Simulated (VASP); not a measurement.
# ZrS2 in VASP: single point with PBE+D3(BJ)

Aim: the single point of ZrS2 with PBE+D3(BJ).

Everything below comes from runs of VASP 6.6.1. Logs are shortened: lines on timing, memory, paths and dates and some standing lists are left out, and cuts for length are marked.

## Step 1: The cell of the first run

The cell holds a slab with vacuum, 3 atoms: a = 3.610 Å, b = 3.610 Å, c = 22.500 Å, α = 90.00°, β = 90.00°, γ = 120.00°.

## Step 2: Single point, PBE+D3(BJ)

The input, INCAR:

```
SYSTEM = ZrS2
ALGO = Normal
DIPOL = 0.5 0.5 0.401
EDIFF = 1E-6
ENCUT = 400
GGA = PE
GGA_COMPAT = .False.
IDIPOL = 3
ISIF = 2
ISMEAR = 0
IVDW = 12
LASPH = .True.
LCHARG = .False.
LDIPOL = .True.
LREAL = .False.
LWAVE = .False.
NBANDS = 19
NELM = 120
NELMDL = -8
PREC = Accurate
SIGMA = 0.04
```

The input, KPOINTS:

```
k-points
0
Gamma
  12 12 1
  0 0 0
```

The input, POSCAR:

```
ZrS2
1.0
    3.6096709709      0.0000000000      0.0000000000
   -1.8048354854      3.1260667601      0.0000000000
    0.0000000000      0.0000000000     22.5000000000
S Zr
2 1
Direct
    0.3333333333      0.6666666667      0.3354339190
    0.6666666667      0.3333333333      0.4667891988
    0.0000000000      0.0000000000      0.4009352316
```

Potentials or basis: VASP PAW PBE potentials, release 64 (S, Zr_sv).

On the command line:

```
> cat potpaw_PBE.64/S/POTCAR potpaw_PBE.64/Zr_sv/POTCAR > POTCAR
> mpirun -np 1 vasp_std > vasp.out
```

OUTCAR:

```text
SYSTEM = ZrS2
   EDIFF = 1E-6
   ENCUT = 400
   GGA = PE
   ISIF = 2
   ISMEAR = 0
   IVDW = 12
   LASPH = .True.
   LREAL = .False.
   NELM = 120
   NELMDL = -8
   PREC = Accurate
 IVDW          = 12

 ion  position               nearest neighbor table
   1  0.333  0.667  0.335-   3 2.55   3 2.55   3 2.55
   2  0.667  0.333  0.467-   3 2.56   3 2.56   3 2.56
   3  0.000  0.000  0.401-   1 2.55   1 2.55   1 2.55   2 2.56   2 2.56   2 2.56

  LATTYP: Found a hexagonal cell.
 ALAT       =     3.6096709709
 C/A-ratio  =     6.2332551031

  Lattice vectors:

 A1 = (   3.6096709709,   0.0000000000,   0.0000000000)
 A2 = (  -1.8048354854,   3.1260667601,   0.0000000000)
 A3 = (   0.0000000000,   0.0000000000,  22.5000000000)

Analysis of symmetry for initial positions (statically):
=====================================================================
 Subroutine PRICEL returns:
 Original cell was already a primitive cell.

 Routine SETGRP: Setting up the symmetry group for a
 hexagonal supercell.

 Subroutine GETGRP returns: Found  6 space group operations
 (whereof  6 operations were pure point group operations)
 out of a pool of 24 trial point group operations.

The static configuration has the point symmetry C_3v.

Analysis of symmetry for dynamics (positions and initial velocities):
=====================================================================
 Subroutine PRICEL returns:
 Original cell was already a primitive cell.

 Routine SETGRP: Setting up the symmetry group for a
 hexagonal supercell.

 Subroutine GETGRP returns: Found  6 space group operations
 (whereof  6 operations were pure point group operations)
 out of a pool of 24 trial point group operations.

The dynamic configuration has the point symmetry C_3v.

 Subroutine INISYM returns: Found  6 space group operations
 (whereof  6 operations are pure point group operations),
 and found     1 'primitive' translations

----------------------------------------------------------------------------------------

                                     Primitive cell

  volume of cell :     253.8916

  direct lattice vectors                    reciprocal lattice vectors
     3.609670971  0.000000000  0.000000000     0.277033560  0.159945401  0.000000000
    -1.804835485  3.126066760  0.000000000     0.000000000  0.319890801  0.000000000
     0.000000000  0.000000000 22.500000000     0.000000000  0.000000000  0.044444444

  length of vectors
     3.609670971  3.609670971 22.500000000     0.319890801  0.319890801  0.044444444

  position of ions in fractional coordinates (direct lattice)
     0.333333333  0.666666667  0.335433919
     0.666666667  0.333333333  0.466789199
     0.000000000  0.000000000  0.400935232

  ion indices of the primitive-cell ions
   primitive index   ion index
                 1           1
                 2           2
                 3           3

----------------------------------------------------------------------------------------

 KPOINTS: k-points

Automatic generation of k-mesh.
 Grid dimensions read from file:
 generate k-points for:   12   12    1

 Generating k-lattice:

  Cartesian coordinates                     Fractional coordinates (reciprocal lattice)
     0.023086130  0.013328783  0.000000000     0.083333333  0.000000000  0.000000000
     0.000000000  0.026657567  0.000000000     0.000000000  0.083333333  0.000000000
     0.000000000  0.000000000  0.044444444     0.000000000  0.000000000  1.000000000

  Length of vectors
     0.026657567  0.026657567  0.044444444

  Shift w.r.t. Gamma in fractional coordinates (k-lattice)
     0.000000000  0.000000000  0.000000000

 Subroutine IBZKPT returns following result:
 ===========================================

 Found     19 irreducible k-points:

 Following reciprocal coordinates:
            Coordinates               Weight
  0.000000  0.000000  0.000000      1.000000
  0.083333  0.000000  0.000000      6.000000
  0.166667  0.000000  0.000000      6.000000
  0.250000  0.000000  0.000000      6.000000
  0.333333  0.000000  0.000000      6.000000
  0.416667  0.000000  0.000000      6.000000
[... 11 lines left out ...]
  0.333333  0.250000  0.000000     12.000000
  0.333333  0.333333  0.000000      2.000000
   k-points           NKPTS =     19   k-points in BZ     NKDIM =     19   number of bands    NBANDS=     19
   number of dos      NEDOS =    301   number of ions     NIONS =      3
   total plane-waves  NPLWV =  86400
   dimension x,y,z NGX =    24 NGY =   24 NGZ =  150
   dimension x,y,z NGXF=    48 NGYF=   48 NGZF=  300
   ions per type =               2   1
   NGX,Y,Z   is equivalent  to a cutoff of  11.05, 11.05, 11.08 a.u.
   NGXF,Y,Z  is equivalent  to a cutoff of  22.11, 22.11, 22.17 a.u.
 SYSTEM =  ZrS2
   PREC   = accura    normal or accurate (medium, high low for compatibility)
   ISTART =      0    job   : 0-new  1-cont  2-samecut
   ICHARG =      2    charge: 1-file 2-atom 10-const
   ISPIN  =      1    spin polarized calculation?
   LNONCOLLINEAR =      F non collinear calculations
   LSORBIT =      F    spin-orbit coupling
   LASPH  =      T    aspherical Exc in radial PAW
   ENCUT  =  400.0 eV  29.40 Ry    5.42 a.u.   5.89  5.89 36.69*2*pi/ulx,y,z
   NELM   =    120;   NELMIN=  2; NELMDL= -8     # of ELM steps
   EDIFF  = 0.1E-05   stopping-criterion for ELM
   LREAL  =      F    real-space projection
   EDIFFG = 0.1E-04   stopping-criterion for IOM
   NSW    =      0    number of steps for IOM
   IBRION =     -1    ionic relax: 0-MD 1-quasi-New 2-CG
   NFREE  =      0    steps in history (QN), initial steepest desc. (CG)
   ISIF   =      2    stress and relaxation
   ISYM   =      2    0-nonsym 1-usesym 2-fastsym
   POTIM  = 0.5000    time-step for ionic-motion
   TEBEG  =    0.0;   TEEND  =   0.0 temperature during run
   PSTRESS=    0.0 pullay stress
   NELECT =      24.0000    total number of electrons
   NUPDOWN=      -1.0000    fix difference up-down
   EMIN   =  10.00;   EMAX   =-10.00  energy-range for DOS
   EFERMI =   0.00;   METHOD = LEGACY
   ISMEAR =     0;   SIGMA  =   0.04  broadening in eV -4-tet -1-fermi 0-gaus
   EFERMI_NEDOS =   21; number of points for ismear=-14 and -15
   IALGO  =     38    algorithm
   IMIX   =      4    mixing-type and parameters
     AMIX     =   0.40;   BMIX     =  1.00
     AMIX_MAG =   1.60;   BMIX_MAG =  1.00
  volume/ion in A,a.u.               =      84.63       571.12
  Fermi-wavevector in a.u.,A,eV,Ry     =   0.745754  1.409271  7.566874  0.556150
  Thomas-Fermi vector in A             =   1.841415
   LORBIT       =      0    0 simple, 1 ext, 2 COOP (PROOUT), +10 PAW based schemes
   GGA     = PE    functional components
   LHFCALC =     F    Hartree Fock is set to
   AEXX    =    0.0000 exact exchange contribution
   IVDW    =    12    specifies the selected vdW correction
   LEPSILON=     F    determine dielectric tensor
   LRPA    =     F    only Hartree local field effects (RPA)
 non-spin polarized calculation
 Gauss-broadening in eV      SIGMA  =   0.04
  energy-cutoff  :      400.00
  volume of cell :      253.89
 maximum number of plane-waves:      4632
 NGX is ok and might be reduce to    24
   NGX = 11   NGY = 11   NGZ = 73

 dipolmoment           0.000000      0.000000     -0.000000 electrons x Angstroem

 number of electron      24.0000005 magnetization

 dipolmoment           0.000000      0.000000      0.001584 electrons x Angstroem

 Free energy of the ion-electron system (eV)
  ---------------------------------------------------
  ext. energy  EPLUGINS =         0.00000000
  ---------------------------------------------------
  free energy    TOTEN  =       -21.40440637 eV

  energy without entropy =      -21.40440637  energy(sigma->0) =      -21.40440637

 E-fermi :  -3.0520     XC(G=0):  -2.9851

 val. band max:       -3.3970133049   @ k =   0.0000   0.0000   0.0000
 cond. band min:      -2.4307133869   @ k =   0.5000   0.0000   0.0000
 fundamental gap:      0.9662999180
 Fermi energy:        -3.0520343843

 k-point     1 :       0.0000    0.0000    0.0000
  band No.  band energies     occupation
      1     -52.2452      2.00000
      2     -30.3232      2.00000
      3     -30.1519      2.00000
      4     -30.1519      2.00000
      5     -15.9383      2.00000
      6     -14.7969      2.00000
[... 11 lines left out ...]
     18       2.1183      0.00000
     19       2.5467      0.00000

 k-point     2 :       0.0833    0.0000    0.0000
  band No.  band energies     occupation
      1     -52.2436      2.00000
      2     -30.3187      2.00000
      3     -30.1729      2.00000
      4     -30.1564      2.00000
      5     -15.8635      2.00000
      6     -14.8051      2.00000
[... 11 lines left out ...]
     18       2.3222      0.00000
     19       2.6946      0.00000

 k-point     3 :       0.1667    0.0000    0.0000
  band No.  band energies     occupation
      1     -52.2393      2.00000
      2     -30.3063      2.00000
      3     -30.2296      2.00000
      4     -30.1686      2.00000
      5     -15.6557      2.00000
      6     -14.8256      2.00000
[... 11 lines left out ...]
     18       2.7923      0.00000
     19       3.0772      0.00000

 k-point     4 :       0.2500    0.0000    0.0000
  band No.  band energies     occupation
      1     -52.2335      2.00000
      2     -30.3081      2.00000
      3     -30.2869      2.00000
      4     -30.1852      2.00000
      5     -15.3705      2.00000
      6     -14.8397      2.00000
[... 297 lines left out ...]
     18       4.6822      0.00000
     19       4.7244      0.00000

 k-point    18 :       0.3333    0.2500    0.0000
  band No.  band energies     occupation
      1     -52.2196      2.00000
      2     -30.3990      2.00000
      3     -30.3103      2.00000
      4     -30.2478      2.00000
      5     -14.8262      2.00000
      6     -14.6559      2.00000
[... 11 lines left out ...]
     18       4.7884      0.00000
     19       5.0351      0.00000

 k-point    19 :       0.3333    0.3333    0.0000
  band No.  band energies     occupation
      1     -52.2188      2.00000
      2     -30.3612      2.00000
      3     -30.3604      2.00000
      4     -30.2457      2.00000
      5     -14.7340      2.00000
      6     -14.7059      2.00000
[... 11 lines left out ...]
     18       5.1336      0.00000
     19       5.7115      0.00000

------------------------ aborting loop because EDIFF is reached ----------------------------------------

 vacuum level on the upper side and lower side of the slab       (xc-potential included)        -0.121        -0.145

 Edisp (eV)   -0.75167

 E8    (eV) :    -0.3410

  FORCE on cell =-STRESS in cart. coord.  units (eV):
  Direction    XX          YY          ZZ          XY          YZ          ZX
  --------------------------------------------------------------------------------------
  -------------------------------------------------------------------------------------
  Total       0.66653     0.66653    -0.05668     0.00000     0.00000     0.00000
  in kB       4.20610     4.20610    -0.35767     0.00000     0.00000     0.00000
  external pressure =        2.68 kB  Pullay stress =        0.00 kB

 VOLUME and BASIS-vectors are now :
 -----------------------------------------------------------------------------
  energy-cutoff  :      400.00
  volume of cell :      253.89
      direct lattice vectors                 reciprocal lattice vectors
     3.609670971  0.000000000  0.000000000     0.277033560  0.159945401  0.000000000
    -1.804835485  3.126066760  0.000000000     0.000000000  0.319890801  0.000000000
     0.000000000  0.000000000 22.500000000     0.000000000  0.000000000  0.044444444

 POSITION                                       TOTAL-FORCE (eV/Angst)
 -----------------------------------------------------------------------------------
     -0.00000      2.08404      7.54726        -0.000000      0.000000     -0.030286
      1.80484      1.04202     10.50276         0.000000      0.000000     -0.036891
      0.00000      0.00000      9.02104         0.000000      0.000000      0.067177
 -----------------------------------------------------------------------------------
    total drift:                               -0.000000      0.000000      0.000154

  FREE ENERGIE OF THE ION-ELECTRON SYSTEM (eV)
  ---------------------------------------------------
  free  energy   TOTEN  =       -22.1560720401 eV

  energy  without entropy=      -22.1560720401  energy(sigma->0) =      -22.15607204

 vacuum level on the upper side and lower side of the slab         2.797         2.772
```

Wall time 92 s (1 thread of Intel Xeon (Emerald Rapids), shared host); peak memory 0.31 GiB.

Results:

| Property | Result |
| --- | --- |
| Free energy | -22.1561 eV |
| Largest force | 0.067 eV/Å |
| Band gap on the k mesh | 0.97 eV (least direct gap 1.67 eV) |
| Dispersion energy per atom | -0.251 eV |

Forces on the atoms (eV/Å):
```
S    0.000  0.000 -0.030
S    0.000  0.000 -0.037
Zr   0.000  0.000  0.067
```

Levels at points of the mesh, in eV from the valence-band top:
| k point | band 10 | band 11 | band 12 | band 13 | band 14 | band 15 |
| --- | --- | --- | --- | --- | --- | --- |
| (0.00, 0.00, 0.00) | -1.01 | 0.00 | 0.00 | 1.67 | 1.67 | 2.45 |
| (0.50, 0.00, 0.00) | -2.44 | -1.28 | -0.92 | 0.97 | 3.52 | 3.90 |
